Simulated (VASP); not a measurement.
# SiC in VASP: single point with PBE+D3(BJ)

Aim: the single point of SiC with PBE+D3(BJ).

All numbers are computed with VASP 6.6.1; they aren't measurements. Logs are shortened: lines on timing, memory, paths and dates and some standing lists are left out, and cuts for length are marked.

### 1 The cell of the first run

The cell holds a slab with vacuum, 8 atoms: a = 6.134 Å, b = 6.134 Å, c = 20.660 Å, α = 90.00°, β = 90.00°, γ = 120.00°.

### 2 Single point, PBE+D3(BJ)

INCAR

```
SYSTEM = SiC
ALGO = Normal
DIPOL = 0.5 0.5 0.637
EDIFF = 1E-6
ENCUT = 520
GGA = PE
GGA_COMPAT = .FALSE.
IDIPOL = 3
ISIF = 2
ISMEAR = 0
IVDW = 12
LASPH = .TRUE.
LCHARG = .FALSE.
LDIPOL = .TRUE.
LREAL = .FALSE.
LWAVE = .FALSE.
NBANDS = 26
NELM = 120
NELMDL = -8
PREC = Accurate
SIGMA = 0.04
```

KPOINTS

```
k-points
0
G
  6 6 1
  0 0 0
```

POSCAR

```
SiC
1.0
    0.0000000287      6.1339809573      0.0000000000
   -5.3121833497     -3.0669904538      0.0000000000
    0.0000000000      0.0000000000     20.6600000000
Si C
4 4
Direct
    0.1666666667      0.3333333333      0.6365276166
    0.1639340740      0.8319211957      0.6365786901
    0.6652882086      0.3332829194      0.6381979591
    0.6652350259      0.8346227095      0.6366023371
    0.3319765991      0.1648884403      0.6385139725
    0.3319397173      0.6666341001      0.6363237321
    0.8337022728      0.1683776871      0.6385316526
    0.8301783645      0.6666025088      0.6386143618
```

Potentials or basis: VASP PAW PBE potentials, release 64 (Si, C).

Run with:

```
cat potpaw_PBE.64/Si/POTCAR potpaw_PBE.64/C/POTCAR > POTCAR
mpirun -np 1 vasp_std > vasp.out
```

OUTCAR:

```text
SYSTEM = SiC
   EDIFF = 1E-6
   ENCUT = 520
   GGA = PE
   ISIF = 2
   ISMEAR = 0
   IVDW = 12
   LASPH = .TRUE.
   LREAL = .FALSE.
   NELM = 120
   NELMDL = -8
   PREC = Accurate
 IVDW          = 12

 ion  position               nearest neighbor table
   1  0.167  0.333  0.637-   7 1.77   6 1.77   5 1.77   3 3.06   4 3.07   2 3.07   2 3.07   4 3.07
                             3 3.08
   2  0.164  0.832  0.637-   5 1.77   6 1.77   8 1.77   3 3.06   4 3.07   1 3.07   1 3.07   4 3.07
                             3 3.08
   3  0.665  0.333  0.638-   5 1.77   7 1.77   8 1.77   4 3.06   2 3.06   1 3.06   1 3.08   2 3.08
                             4 3.08
   4  0.665  0.835  0.637-   8 1.77   6 1.77   7 1.77   3 3.06   1 3.07   2 3.07   2 3.07   1 3.07
                             3 3.08
   5  0.332  0.165  0.639-   2 1.77   3 1.77   1 1.77
   6  0.332  0.667  0.636-   2 1.77   4 1.77   1 1.77
   7  0.834  0.168  0.639-   1 1.77   3 1.77   4 1.77
   8  0.830  0.667  0.639-   4 1.77   3 1.77   2 1.77

  LATTYP: Found a hexagonal cell.
 ALAT       =     6.1339809573
 C/A-ratio  =     3.3681226179

  Lattice vectors:

 A1 = (   0.0000000287,   6.1339809573,   0.0000000000)
 A2 = (  -5.3121833497,  -3.0669904538,   0.0000000000)
 A3 = (   0.0000000000,   0.0000000000,  20.6600000000)

Analysis of symmetry for initial positions (statically):
=====================================================================
 Subroutine PRICEL returns:
 Original cell was already a primitive cell.

 Routine SETGRP: Setting up the symmetry group for a
 hexagonal supercell.

 Subroutine GETGRP returns: Found  1 space group operations
 (whereof  1 operations were pure point group operations)
 out of a pool of 24 trial point group operations.

The static configuration has the point symmetry C_1 .

Analysis of symmetry for dynamics (positions and initial velocities):
=====================================================================
 Subroutine PRICEL returns:
 Original cell was already a primitive cell.

 Routine SETGRP: Setting up the symmetry group for a
 hexagonal supercell.

 Subroutine GETGRP returns: Found  1 space group operations
 (whereof  1 operations were pure point group operations)
 out of a pool of 24 trial point group operations.

The dynamic configuration has the point symmetry C_1 .

 Subroutine INISYM returns: Found  1 space group operations
 (whereof  1 operations are pure point group operations),
 and found     1 'primitive' translations

----------------------------------------------------------------------------------------

                                     Primitive cell

  volume of cell :     673.2026

  direct lattice vectors                    reciprocal lattice vectors
     0.000000029  6.133980957  0.000000000    -0.094123257  0.163026265  0.000000000
    -5.312183350 -3.066990454  0.000000000    -0.188246515  0.000000001  0.000000000
     0.000000000  0.000000000 20.660000000     0.000000000  0.000000000  0.048402711

  length of vectors
     6.133980957  6.133980957 20.660000000     0.188246515  0.188246515  0.048402711

  position of ions in fractional coordinates (direct lattice)
     0.166666667  0.333333333  0.636527617
     0.163934074  0.831921196  0.636578690
     0.665288209  0.333282919  0.638197959
     0.665235026  0.834622710  0.636602337
     0.331976599  0.164888440  0.638513973
     0.331939717  0.666634100  0.636323732
     0.833702273  0.168377687  0.638531653
     0.830178365  0.666602509  0.638614362

  ion indices of the primitive-cell ions
   primitive index   ion index
                 1           1
                 2           2
                 3           3
                 4           4
                 5           5
                 6           6
                 7           7
                 8           8

----------------------------------------------------------------------------------------

 KPOINTS: k-points

Automatic generation of k-mesh.
 Grid dimensions read from file:
 generate k-points for:    6    6    1

 Generating k-lattice:

  Cartesian coordinates                     Fractional coordinates (reciprocal lattice)
    -0.015687209  0.027171044  0.000000000     0.166666667  0.000000000  0.000000000
    -0.031374419  0.000000000  0.000000000    -0.000000000  0.166666667  0.000000000
     0.000000000  0.000000000  0.048402711     0.000000000  0.000000000  1.000000000

  Length of vectors
     0.031374419  0.031374419  0.048402711

  Shift w.r.t. Gamma in fractional coordinates (k-lattice)
     0.000000000  0.000000000  0.000000000

 Subroutine IBZKPT returns following result:
 ===========================================

 Found     20 irreducible k-points:

 Following reciprocal coordinates:
            Coordinates               Weight
  0.000000  0.000000  0.000000      1.000000
  0.166667  0.000000  0.000000      2.000000
 -0.000000  0.166667  0.000000      2.000000
 -0.166667  0.166667  0.000000      2.000000
  0.333333 -0.000000  0.000000      2.000000
  0.000000  0.333333  0.000000      2.000000
[... 12 lines left out ...]
  0.500000 -0.166667  0.000000      2.000000
  0.333333  0.333333  0.000000      2.000000
   k-points           NKPTS =     20   k-points in BZ     NKDIM =     20   number of bands    NBANDS=     26
   number of dos      NEDOS =    301   number of ions     NIONS =      8
   total plane-waves  NPLWV = 368640
   dimension x,y,z NGX =    48 NGY =   48 NGZ =  160
   dimension x,y,z NGXF=    96 NGYF=   96 NGZF=  320
   ions per type =               4   4
   NGX,Y,Z   is equivalent  to a cutoff of  13.01, 13.01, 12.87 a.u.
   NGXF,Y,Z  is equivalent  to a cutoff of  26.02, 26.02, 25.75 a.u.
 SYSTEM =  SiC
   PREC   = accura    normal or accurate (medium, high low for compatibility)
   ISTART =      0    job   : 0-new  1-cont  2-samecut
   ICHARG =      2    charge: 1-file 2-atom 10-const
   ISPIN  =      1    spin polarized calculation?
   LNONCOLLINEAR =      F non collinear calculations
   LSORBIT =      F    spin-orbit coupling
   LASPH  =      T    aspherical Exc in radial PAW
   ENCUT  =  520.0 eV  38.22 Ry    6.18 a.u.  11.41 11.41 38.41*2*pi/ulx,y,z
   NELM   =    120;   NELMIN=  2; NELMDL= -8     # of ELM steps
   EDIFF  = 0.1E-05   stopping-criterion for ELM
   LREAL  =      F    real-space projection
   EDIFFG = 0.1E-04   stopping-criterion for IOM
   NSW    =      0    number of steps for IOM
   IBRION =     -1    ionic relax: 0-MD 1-quasi-New 2-CG
   NFREE  =      0    steps in history (QN), initial steepest desc. (CG)
   ISIF   =      2    stress and relaxation
   ISYM   =      2    0-nonsym 1-usesym 2-fastsym
   POTIM  = 0.5000    time-step for ionic-motion
   TEBEG  =    0.0;   TEEND  =   0.0 temperature during run
   PSTRESS=    0.0 pullay stress
   NELECT =      32.0000    total number of electrons
   NUPDOWN=      -1.0000    fix difference up-down
   EMIN   =  10.00;   EMAX   =-10.00  energy-range for DOS
   EFERMI =   0.00;   METHOD = LEGACY
   ISMEAR =     0;   SIGMA  =   0.04  broadening in eV -4-tet -1-fermi 0-gaus
   EFERMI_NEDOS =   21; number of points for ismear=-14 and -15
   IALGO  =     38    algorithm
   IMIX   =      4    mixing-type and parameters
     AMIX     =   0.40;   BMIX     =  1.00
     AMIX_MAG =   1.60;   BMIX_MAG =  1.00
  volume/ion in A,a.u.               =      84.15       567.87
  Fermi-wavevector in a.u.,A,eV,Ry     =   0.593029  1.120663  4.784950  0.351684
  Thomas-Fermi vector in A             =   1.642071
   LORBIT       =      0    0 simple, 1 ext, 2 COOP (PROOUT), +10 PAW based schemes
   GGA     = PE    functional components
   LHFCALC =     F    Hartree Fock is set to
   AEXX    =    0.0000 exact exchange contribution
   IVDW    =    12    specifies the selected vdW correction
   LEPSILON=     F    determine dielectric tensor
   LRPA    =     F    only Hartree local field effects (RPA)
 non-spin polarized calculation
 Gauss-broadening in eV      SIGMA  =   0.04
  energy-cutoff  :      520.00
  volume of cell :      673.20
 maximum number of plane-waves:     18173
 NGX is ok and might be reduce to    48
   NGX = 23   NGY = 23   NGZ = 77

 dipolmoment           0.000000      0.000000     -0.000008 electrons x Angstroem

 number of electron      32.0000000 magnetization

 dipolmoment           0.000000      0.000000      0.019922 electrons x Angstroem

 Free energy of the ion-electron system (eV)
  ---------------------------------------------------
  ext. energy  EPLUGINS =         0.00000000
  ---------------------------------------------------
  free energy    TOTEN  =       -56.16094029 eV

  energy without entropy =      -56.16094029  energy(sigma->0) =      -56.16094029

 E-fermi :  -3.1827     XC(G=0):  -2.1195

 val. band max:       -3.4027649617   @ k =   0.3333   0.3333   0.0000
 cond. band min:      -0.8179151779   @ k =   0.0000   0.0000   0.0000
 fundamental gap:      2.5848497838
 Fermi energy:        -3.1827162825

 k-point     1 :       0.0000    0.0000    0.0000
  band No.  band energies     occupation
      1     -17.1949      2.00000
      2     -14.1734      2.00000
      3     -14.1684      2.00000
      4     -14.1683      2.00000
      5     -11.3216      2.00000
      6     -11.3215      2.00000
[... 18 lines left out ...]
     25       1.6662      0.00000
     26       2.4410      0.00000

 k-point     2 :       0.1667    0.0000    0.0000
  band No.  band energies     occupation
      1     -17.0783      2.00000
      2     -14.6219      2.00000
      3     -14.2407      2.00000
      4     -14.2321      2.00000
      5     -11.0840      2.00000
      6     -11.0722      2.00000
[... 18 lines left out ...]
     25       1.8177      0.00000
[... 492 lines left out ...]
     25       2.6998      0.00000
     26       2.9849      0.00000

 k-point    20 :       0.3333    0.3333    0.0000
  band No.  band energies     occupation
      1     -15.8463      2.00000
      2     -15.8434      2.00000
      3     -15.8417      2.00000
      4     -13.5666      2.00000
      5     -10.6455      2.00000
      6      -9.1222      2.00000
[... 18 lines left out ...]
     25       3.1837      0.00000
     26       3.1945      0.00000

------------------------ aborting loop because EDIFF is reached ----------------------------------------

 vacuum level on the upper side and lower side of the slab       (xc-potential included)        -0.059        -0.168

 Edisp (eV)   -0.99081

 E8    (eV) :    -0.3927

  FORCE on cell =-STRESS in cart. coord.  units (eV):
  Direction    XX          YY          ZZ          XY          YZ          ZX
  --------------------------------------------------------------------------------------
  -------------------------------------------------------------------------------------
  Total       3.73156     3.73019    -0.04408     0.00014     0.00024    -0.00008
  in kB       8.88087     8.87761    -0.10492     0.00034     0.00057    -0.00019
  external pressure =        5.88 kB  Pullay stress =        0.00 kB

 VOLUME and BASIS-vectors are now :
 -----------------------------------------------------------------------------
  energy-cutoff  :      520.00
  volume of cell :      673.20
      direct lattice vectors                 reciprocal lattice vectors
     0.000000029  6.133980957  0.000000000    -0.094123257  0.163026265  0.000000000
    -5.312183350 -3.066990454  0.000000000    -0.188246515  0.000000001  0.000000000
     0.000000000  0.000000000 20.660000000     0.000000000  0.000000000  0.048402711

 POSITION                                       TOTAL-FORCE (eV/Angst)
 -----------------------------------------------------------------------------------
     -1.77073      0.00000     13.15066         0.019784      0.030214      0.161527
     -4.41932     -1.54593     13.15172         0.016864     -0.033036      0.156772
     -1.77046      3.05869     13.18517        -0.000831      0.000531     -0.009640
     -4.43367      1.52076     13.15220        -0.036216      0.002484      0.153764
     -0.87592      1.53063     13.19170        -0.113904     -0.080838     -0.125845
     -3.54128     -0.00845     13.14645         0.001053      0.000725     -0.083001
     -0.89445      4.59750     13.19206         0.125407     -0.059631     -0.125777
     -3.54111      3.04783     13.19377        -0.012158      0.139549     -0.127798
 -----------------------------------------------------------------------------------
    total drift:                                0.000008     -0.000067      0.000171

  FREE ENERGIE OF THE ION-ELECTRON SYSTEM (eV)
  ---------------------------------------------------
  free  energy   TOTEN  =       -57.1517531229 eV

  energy  without entropy=      -57.1517531229  energy(sigma->0) =      -57.15175312

 vacuum level on the upper side and lower side of the slab         1.595         1.483
```

It took 8.5 min on 1 thread of Oxide Virtual Turin-like, shared host; peak memory 0.8 GiB.

Results:

```
Free energy                : -57.1518 eV
Largest force              : 0.190 eV/Å
Band gap on the k mesh     : 2.58 eV
Dispersion energy per atom : -0.124 eV
```

Forces in eV/Å, atoms in the order of the input:
```
Si   0.020  0.030  0.162
Si   0.017 -0.033  0.157
Si  -0.001  0.001 -0.010
Si  -0.036  0.002  0.154
C   -0.114 -0.081 -0.126
C    0.001  0.001 -0.083
C    0.125 -0.060 -0.126
C   -0.012  0.140 -0.128
```
